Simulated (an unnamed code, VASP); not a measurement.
# Al12HO: VASP beside the unnamed code

```
CELL_PARAMETERS angstrom
5.71352 0.00000 0.00000
0.00000 5.71352 0.00000
0.00000 0.00000 22.17470
ATOMIC_POSITIONS crystal
Al 0.25000 0.25000 0.18039
Al 0.25000 0.75000 0.18039
Al 0.75000 0.25000 0.18039
Al 0.75000 0.75000 0.18039
Al 0.00000 0.00000 0.27441
Al 0.00000 0.50000 0.27441
Al 0.50000 0.00000 0.27441
Al 0.50000 0.50000 0.27441
Al 0.25000 0.25000 0.36865
Al 0.25000 0.75000 0.36865
Al 0.75000 0.25000 0.36865
Al 0.75000 0.75000 0.36865
O 0.00000 0.00000 0.36189
H 0.06188 0.06188 0.40094
```

Alike in both runs: task single point; functional PBE; k mesh 5 × 5 × 1; occupations gaussian, width 0.1 eV; collinear spin.

|  | VASP | unnamed code |
| --- | --- | --- |
| version | VASP 6.6.1 | unnamed code |
| potentials or method | VASP PAW PBE potentials, release 64 (Al, O, H) | scalar-relativistic, plane waves, PAW |
| plane-wave cutoff (eV) | 520 | 420 |
| valence electrons in the cell | 43 | 43 |

```tsv
	VASP	unnamed code	unnamed code less VASP
gap on the k mesh at the Fermi level (eV)	none	none	-
rms of the force components (eV/Å)	1.149	1.139	-0.0100
net moment per atom (μB)	0.00	0.00	0.000
work function, face that differs most (eV)	4.39	4.38	-0.003
```

Atom by atom the forces differ by 0.027 eV/Å (rms over components). A gap of «none» marks a metal or a gap that the smearing closes. The unnamed code's warnings: seeded moment not kept.

How long it took:

|  | VASP | unnamed code |
| --- | --- | --- |
| wall time | not given | 75 s |
| run on | 1 core | 1 thread |
| processor | AMD EPYC 7R13 (Zen 3) | Arm Neoverse V2 |
| launch command | `mpirun -np 1 vasp_std > vasp.out` | `dft run input.yaml --threads 1 --pin off --max-ram 3072MiB --backend cpu --events-out ev --progress --plain --runs-dir out` |

Each run was timed once on a host shared with other jobs, which can slow it. A run may also have computed things that aren't shown. The unnamed code was a development build.
